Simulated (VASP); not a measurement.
# Si (I4_1/amd) in VASP: relaxation of cell and atoms with PBE

Aim: the relaxation of cell and atoms of Si with PBE.

Program: VASP 6.6.1. These are calculated values, not measurements. Logs are shortened: lines on timing, memory, paths and dates and some standing lists are left out, and cuts for length are marked.

## 1. The cell of the first run

Symmetry: I4_1/amd, No. 141, tetragonal system. The conventional cell has a = 3.997 Å, b = 3.997 Å, c = 5.825 Å, α = 90.00°, β = 90.00°, γ = 90.00°. Within 3.3 Å of Si (site symmetry -4m2) lie 4 Si at 2.47 Å.

## 2. Relaxation of cell and atoms, PBE

Input file INCAR:

```
SYSTEM = Si
PREC = Accurate
ENCUT = 500
EDIFF = 1E-7
ISMEAR = 0
SIGMA = 0.01
LREAL = .FALSE.
LASPH = .TRUE.
NELM = 120
ALGO = Normal
ISIF = 3
LWAVE = .FALSE.
LCHARG = .FALSE.
GGA = PE
IBRION = 2
NSW = 80
EDIFFG = -0.01
GGA_COMPAT = .FALSE.
NELMIN = 4
```

Input file KPOINTS:

```
Automatic mesh
0
G
  6 6 6
  0 0 0
```

Input file POSCAR:

```
Si
1.0
    0.0000000000      2.8263216573      2.9123959662
    2.8263216573      0.0000000000      2.9123959662
    2.8263216573      2.8263216573      0.0000000000
Si
2
Direct
    0.0000000000      0.0000000000      0.0000000000
    0.2500000000      0.2500000000      0.2500000000
```

Potentials or basis: VASP PAW PBE potentials, release 64 (Si).

Command:

```bash
$ cat potpaw_PBE.64/Si/POTCAR > POTCAR
$ mpirun -np 1 vasp_std > vasp.out
```

OUTCAR:

```text
SYSTEM = Si
   PREC = Accurate
   ENCUT = 500
   EDIFF = 1E-7
   ISMEAR = 0
   LREAL = .FALSE.
   LASPH = .TRUE.
   NELM = 120
   ISIF = 3
   GGA = PE
   IBRION = 2
   NSW = 80
   EDIFFG = -0.01
   NELMIN = 4

 ion  position               nearest neighbor table
   1  0.000  0.000  0.000-   2 2.47   2 2.47   2 2.47   2 2.47
   2  0.250  0.250  0.250-   1 2.47   1 2.47   1 2.47   1 2.47

  LATTYP: Found a body centered tetragonal cell.
 ALAT       =     3.9970224194
 C/A-ratio  =     1.4572827773

  Lattice vectors:

 A1 = (  -2.8263216573,   0.0000000000,   2.9123959662)
 A2 = (   2.8263216573,   0.0000000000,   2.9123959662)
 A3 = (   0.0000000000,   2.8263216573,  -2.9123959662)

Analysis of symmetry for initial positions (statically):
=====================================================================
 Subroutine PRICEL returns:
 Original cell was already a primitive cell.

 Routine SETGRP: Setting up the symmetry group for a
 body centered tetragonal supercell.

 Subroutine GETGRP returns: Found 16 space group operations
 (whereof  8 operations were pure point group operations)
 out of a pool of 16 trial point group operations.

The static configuration has the point symmetry D_2d.
 The point group associated with its full space group is D_4h.

Analysis of symmetry for dynamics (positions and initial velocities):
=====================================================================
 Subroutine PRICEL returns:
 Original cell was already a primitive cell.

 Routine SETGRP: Setting up the symmetry group for a
 body centered tetragonal supercell.

 Subroutine GETGRP returns: Found 16 space group operations
 (whereof  8 operations were pure point group operations)
 out of a pool of 16 trial point group operations.

The dynamic configuration has the point symmetry D_2d.
 The point group associated with its full space group is D_4h.

 Subroutine INISYM returns: Found 16 space group operations
 (whereof  8 operations are pure point group operations),
 and found     1 'primitive' translations

----------------------------------------------------------------------------------------

                                     Primitive cell

  volume of cell :      46.5290

  direct lattice vectors                    reciprocal lattice vectors
     0.000000000  2.826321657  2.912395966    -0.176908385  0.176908385  0.171679952
     2.826321657  0.000000000  2.912395966     0.176908385 -0.176908385  0.171679952
     2.826321657  2.826321657  0.000000000     0.176908385  0.176908385 -0.171679952

  length of vectors
     4.058342565  4.058342565  3.997022419     0.303425706  0.303425706  0.303425706

  position of ions in fractional coordinates (direct lattice)
     0.000000000  0.000000000  0.000000000
     0.250000000  0.250000000  0.250000000

  ion indices of the primitive-cell ions
   primitive index   ion index
                 1           1
                 2           2

----------------------------------------------------------------------------------------

 KPOINTS: Automatic mesh

Automatic generation of k-mesh.
 Grid dimensions read from file:
 generate k-points for:    6    6    6

 Generating k-lattice:

  Cartesian coordinates                     Fractional coordinates (reciprocal lattice)
    -0.029484731  0.029484731  0.028613325     0.166666667 -0.000000000  0.000000000
     0.029484731 -0.029484731  0.028613325    -0.000000000  0.166666667  0.000000000
     0.029484731  0.029484731 -0.028613325     0.000000000  0.000000000  0.166666667

  Length of vectors
     0.050570951  0.050570951  0.050570951

  Shift w.r.t. Gamma in fractional coordinates (k-lattice)
     0.000000000  0.000000000  0.000000000

 Subroutine IBZKPT returns following result:
 ===========================================

 Found     30 irreducible k-points:

 Following reciprocal coordinates:
            Coordinates               Weight
  0.000000  0.000000  0.000000      1.000000
  0.166667  0.000000  0.000000      8.000000
  0.333333  0.000000  0.000000      8.000000
  0.500000  0.000000  0.000000      4.000000
  0.166667  0.166667  0.000000      2.000000
  0.333333  0.166667  0.000000      8.000000
[... 16 lines left out ...]
  0.333333  0.000000  0.333333      4.000000
  0.500000 -0.000000  0.333333     16.000000
 [... further k-points ...]
   k-points           NKPTS =     30   k-points in BZ     NKDIM =     30   number of bands    NBANDS=      8
   number of dos      NEDOS =    301   number of ions     NIONS =      2
   total plane-waves  NPLWV =  27000
   dimension x,y,z NGX =    30 NGY =   30 NGZ =   30
   dimension x,y,z NGXF=    60 NGYF=   60 NGZF=   60
   ions per type =               2
   NGX,Y,Z   is equivalent  to a cutoff of  12.29, 12.29, 12.48 a.u.
   NGXF,Y,Z  is equivalent  to a cutoff of  24.58, 24.58, 24.96 a.u.
 SYSTEM =  Si
   PREC   = accura    normal or accurate (medium, high low for compatibility)
   ISTART =      0    job   : 0-new  1-cont  2-samecut
   ICHARG =      2    charge: 1-file 2-atom 10-const
   ISPIN  =      1    spin polarized calculation?
   LNONCOLLINEAR =      F non collinear calculations
   LSORBIT =      F    spin-orbit coupling
   LASPH  =      T    aspherical Exc in radial PAW
   ENCUT  =  500.0 eV  36.75 Ry    6.06 a.u.   7.40  7.40  7.29*2*pi/ulx,y,z
   NELM   =    120;   NELMIN=  4; NELMDL= -5     # of ELM steps
   EDIFF  = 0.1E-06   stopping-criterion for ELM
   LREAL  =      F    real-space projection
   EDIFFG = -.1E-01   stopping-criterion for IOM
   NSW    =     80    number of steps for IOM
   IBRION =      2    ionic relax: 0-MD 1-quasi-New 2-CG
   NFREE  =      1    steps in history (QN), initial steepest desc. (CG)
   ISIF   =      3    stress and relaxation
   ISYM   =      2    0-nonsym 1-usesym 2-fastsym
   POTIM  = 0.5000    time-step for ionic-motion
   TEBEG  =    0.0;   TEEND  =   0.0 temperature during run
   PSTRESS=    0.0 pullay stress
   NELECT =       8.0000    total number of electrons
   NUPDOWN=      -1.0000    fix difference up-down
   EMIN   =  10.00;   EMAX   =-10.00  energy-range for DOS
   EFERMI =   0.00;   METHOD = LEGACY
   ISMEAR =     0;   SIGMA  =   0.01  broadening in eV -4-tet -1-fermi 0-gaus
   EFERMI_NEDOS =   21; number of points for ismear=-14 and -15
   IALGO  =     38    algorithm
   IMIX   =      4    mixing-type and parameters
     AMIX     =   0.40;   BMIX     =  1.00
     AMIX_MAG =   1.60;   BMIX_MAG =  1.00
  volume/ion in A,a.u.               =      23.26       157.00
  Fermi-wavevector in a.u.,A,eV,Ry     =   0.910326  1.720267 11.275059  0.828693
  Thomas-Fermi vector in A             =   2.034475
   LORBIT       =      0    0 simple, 1 ext, 2 COOP (PROOUT), +10 PAW based schemes
   GGA     = PE    functional components
   LHFCALC =     F    Hartree Fock is set to
   AEXX    =    0.0000 exact exchange contribution
   IVDW    =     0    specifies the selected vdW correction
   LEPSILON=     F    determine dielectric tensor
   LRPA    =     F    only Hartree local field effects (RPA)
 conjugate gradient relaxation of ions
 non-spin polarized calculation
 Gauss-broadening in eV      SIGMA  =   0.01
  energy-cutoff  :      500.00
  volume of cell :       46.53
 maximum number of plane-waves:      1203
 NGX is ok and might be reduce to    30

--------------------------------------- Ionic step        1  -------------------------------------------

 number of electron       8.0000000 magnetization

 Free energy of the ion-electron system (eV)
  ---------------------------------------------------
  ext. energy  EPLUGINS =         0.00000000
  ---------------------------------------------------
  free energy    TOTEN  =       -10.64801557 eV

  energy without entropy =      -10.64801557  energy(sigma->0) =      -10.64801557

------------------------ aborting loop because EDIFF is reached ----------------------------------------

  FORCE on cell =-STRESS in cart. coord.  units (eV):
  Direction    XX          YY          ZZ          XY          YZ          ZX
  --------------------------------------------------------------------------------------
  -------------------------------------------------------------------------------------
  Total       -2.2343498     -2.2343498     -3.0693550      0.0000000      0.0000000      0.0000000
  in kB      -76.9375166    -76.9375166   -105.6900530      0.0000000      0.0000000      0.0000000
  external PRESSURE =     -86.5216954 kB  Pullay stress =       0.0000000 kB

 VOLUME and BASIS-vectors are now :
 -----------------------------------------------------------------------------
  energy-cutoff  :      500.00
  volume of cell :       46.53
      direct lattice vectors                 reciprocal lattice vectors
     0.000000000  2.826321657  2.912395966    -0.176908385  0.176908385  0.171679952
     2.826321657  0.000000000  2.912395966     0.176908385 -0.176908385  0.171679952
     2.826321657  2.826321657  0.000000000     0.176908385  0.176908385 -0.171679952
[... 109 lines left out ...]
 POSITION                                       TOTAL-FORCE (eV/Angst)
 -----------------------------------------------------------------------------------
      0.00000      0.00000      0.00000        -0.000000     -0.000000     -0.000000
      1.36438      1.36438      1.37315         0.000000      0.000000      0.000000
 -----------------------------------------------------------------------------------
    total drift:                               -0.000000     -0.000000     -0.000000

  FREE ENERGIE OF THE ION-ELECTRON SYSTEM (eV)
  ---------------------------------------------------
  free  energy   TOTEN  =       -10.8264156065 eV

  energy  without entropy=      -10.8264156065  energy(sigma->0) =      -10.82641561

--------------------------------------- Ionic step        5  -------------------------------------------

 number of electron       8.0000001 magnetization

 Free energy of the ion-electron system (eV)
  ---------------------------------------------------
  ext. energy  EPLUGINS =         0.00000000
  ---------------------------------------------------
  free energy    TOTEN  =       -10.82675322 eV

  energy without entropy =      -10.82675322  energy(sigma->0) =      -10.82675322

 E-fermi :   5.7196     XC(G=0):  -9.3188

 val. band max:        5.6152466783   @ k =   0.0000   0.0000   0.0000
 cond. band min:       6.3645592149   @ k =   0.5000   0.0000   0.5000
 fundamental gap:      0.7493125365
 Fermi energy:         5.7196316465

 k-point     1 :       0.0000    0.0000    0.0000
  band No.  band energies     occupation
      1      -6.1951      2.00000
      2       5.6138      2.00000
      3       5.6152      2.00000
      4       5.6152      2.00000
      5       8.1677      0.00000
      6       8.1677      0.00000
      7       8.1685      0.00000
      8       8.7387      0.00000

 k-point     2 :       0.1667    0.0000    0.0000
  band No.  band energies     occupation
      1      -5.8407      2.00000
      2       3.2515      2.00000
      3       5.1734      2.00000
      4       5.1746      2.00000
      5       7.8958      0.00000
      6       8.8032      0.00000
      7       8.8034      0.00000
      8      10.8856      0.00000
[... 221 lines left out ...]
 k-point    23 :       0.3333    0.0000    0.3333
  band No.  band energies     occupation
      1      -4.3263      2.00000
      2       0.6255      2.00000
      3       3.2478      2.00000
      4       3.2481      2.00000
      5       6.3710      0.00000
      6       7.6341      0.00000
      7      12.7804      0.00000
      8      12.7840      0.00000

 k-point    24 :       0.5000   -0.0000    0.3333
  band No.  band energies     occupation
      1      -3.1870      2.00000
      2      -0.9010      2.00000
      3       2.0668      2.00000
      4       3.1132      2.00000
      5       6.7088      0.00000
      6       8.3341      0.00000
      7      12.9755      0.00000
      8      12.9876      0.00000

 [... further k-points ...]

------------------------ aborting loop because EDIFF is reached ----------------------------------------

  FORCE on cell =-STRESS in cart. coord.  units (eV):
  Direction    XX          YY          ZZ          XY          YZ          ZX
  --------------------------------------------------------------------------------------
  -------------------------------------------------------------------------------------
  Total       -0.0052592     -0.0052592     -0.0098011      0.0000000      0.0000000      0.0000000
  in kB       -0.2058857     -0.2058857     -0.3836917      0.0000000      0.0000000      0.0000000
  external PRESSURE =      -0.2651543 kB  Pullay stress =       0.0000000 kB

 VOLUME and BASIS-vectors are now :
 -----------------------------------------------------------------------------
  energy-cutoff  :      500.00
  volume of cell :       40.93
      direct lattice vectors                 reciprocal lattice vectors
     0.000000000  2.735033152  2.735578323    -0.182813141  0.182813141  0.182776708
     2.735033152  0.000000000  2.735578323     0.182813141 -0.182813141  0.182776708
     2.735033152  2.735033152 -0.000000000     0.182813141  0.182813141 -0.182776708

 POSITION                                       TOTAL-FORCE (eV/Angst)
 -----------------------------------------------------------------------------------
      0.00000      0.00000      0.00000        -0.000000     -0.000000     -0.000000
      1.36752      1.36752      1.36779         0.000000      0.000000      0.000000
 -----------------------------------------------------------------------------------
    total drift:                               -0.000000     -0.000000     -0.000000

  FREE ENERGIE OF THE ION-ELECTRON SYSTEM (eV)
  ---------------------------------------------------
  free  energy   TOTEN  =       -10.8267532210 eV

  energy  without entropy=      -10.8267532210  energy(sigma->0) =      -10.82675322

 reached required accuracy - stopping structural energy minimisation
```

It took 46 s on 1 thread of Intel Xeon 8481C, shared host; peak memory 0.16 GiB.

What came out:

```yaml
Free_energy: -10.8268 eV
Relaxed_volume: 20.46 Å³/atom
Relaxed_cell: a = 3.868 Å, b = 3.868 Å, c = 3.868 Å, α = 60.00°, β = 60.00°, γ = 59.99°
Space_group_after_relaxing_to_0.1_Å: Fd-3m (No. 227)
Energy_gained_by_relaxing: 89.4 meV/atom
Ionic_steps: 5
Pressure_after_relaxing: 0.0 GPa
Band_gap_on_the_k_mesh: 0.75 eV (least direct gap 2.55 eV)
```

Step by step:
```tsv
step	energy change (eV)	largest force (eV/Å)	pressure (GPa)	volume (Å³)
1	0.0000	0.0000	-8.65	46.53
2	-0.1365	0.0000	5.99	38.57
3	-0.1768	0.0000	0.12	40.86
4	-0.1784	0.0000	0.03	40.90
5	-0.1787	0.0000	-0.03	40.93
```

Final structure:
```yaml
crystal:
  lattice:
    - [0.00000, 2.73503, 2.73558]
    - [2.73503, 0.00000, 2.73558]
    - [2.73503, 2.73503, 0.00000]
  atoms:
    - { symbol: Si, position: [0.00000, 0.00000, 0.00000] }
    - { symbol: Si, position: [0.25000, 0.25000, 0.25000] }
```

Levels at points of the mesh, in eV from the valence-band top:
```csv
k point,band 1,band 2,band 3,band 4,band 5,band 6,band 7,band 8
"(0.00, 0.00, 0.00)",-11.81,0.00,0.00,0.00,2.55,2.55,2.55,3.12
"(0.50, 0.00, 0.00)",-9.53,-6.87,-1.18,-1.18,1.46,3.35,3.35,7.70
"(0.50, 0.50, 0.00)",-7.75,-7.75,-2.79,-2.79,0.75,0.75,9.93,9.93
"(0.50, 0.00, 0.50)",-7.74,-7.74,-2.79,-2.79,0.75,0.75,9.93,9.93
```

A k mesh can miss the band edges.
